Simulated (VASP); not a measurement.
Write the native input for VASP 6.6.1 that does the following.

```yaml
Task: relaxation of cell and atoms
Functional: PBE
Potentials_or_basis: VASP PAW PBE potentials, release 64 (Pr_3, Y_sv, Se), 4f in core
Cutoff: 500 eV
k_mesh: 2 × 2 × 3
Occupations: gaussian, width 0.15 eV
Spin: no spin polarisation
Dipole_correction: no
Further_INCAR_settings: ALGO = Normal; EDIFF = 1e-07; IBRION = 2; EDIFFG = -0.08; NSW = 36; ISIF = 3
```

The structure of PrYSe3 lies in POSCAR:

```
PrYSe3
1.0
    3.5646157900     -4.3068384400      0.0000000000
    3.5646157900      4.3068384400      0.0000000000
   -1.4565967000      0.0000000000      5.1560771700
Pr Y Se
1 1 3
Direct
    0.0000000000      0.0000000000      0.0000000000
    0.5000000000      0.5000000000      0.5000000000
    0.5000000000      0.5000000000      0.0000000000
    0.2791773900      0.7208226100      0.0000000000
    0.7208226100      0.2791773900      0.0000000000
```

The cell was generated, and may not be a known phase.

The input as run:

INCAR

```
SYSTEM = PrYSe3
ALGO = Normal
EDIFF = 1E-7
EDIFFG = -0.08
ENCUT = 500
GGA = PE
GGA_COMPAT = .False.
IBRION = 2
ISIF = 3
ISMEAR = 0
LASPH = .True.
LCHARG = .False.
LMAXMIX = 6
LREAL = .False.
LWAVE = .False.
NELM = 200
NELMIN = 4
NSW = 36
PREC = Accurate
SIGMA = 0.15
```

KPOINTS

```
k-points
0
Gamma
  2 2 3
  0 0 0
```

Potentials or basis: VASP PAW PBE potentials, release 64 (Pr_3, Y_sv, Se), 4f in core.

Run with:

```sh
$ cat potpaw_PBE.64/Pr_3/POTCAR potpaw_PBE.64/Y_sv/POTCAR potpaw_PBE.64/Se/POTCAR > POTCAR
$ mpirun -np 1 vasp_std > vasp.out
```

Results of the run:

```
Relaxed volume                        : 37.08 Å³/atom
Relaxed cell                          : a = 6.563 Å, b = 6.563 Å, c = 5.419 Å, α = 97.88°, β = 97.88°, γ = 123.85°
Space group after relaxing (to 0.1 Å) : C2/m (No. 12)
Energy gained by relaxing             : 2142.8 meV/atom
Ionic steps                           : 19
Pressure after relaxing               : -0.2 GPa
Largest force after relaxing          : 0.016 eV/Å
Band gap on the k mesh                : zero (bands 20 and 21 overlap by 0.85 eV)
```

Caveat: the k points lie up to 0.60 Å⁻¹ apart in the final cell, too coarse for converged energies and pressures of a metal; the volume moved by over 15 % at a fixed basis, so the end points are rough; spin-orbit coupling is left out, which moves the levels of the heavy elements; the 4f electrons are frozen in the core, so they carry no moment and show no levels; the run has no spin polarisation.

It took 8.4 min on 1 thread of AMD EPYC 7R13 Processor (Zen 3), on a shared host, peak memory 0.26 GiB.
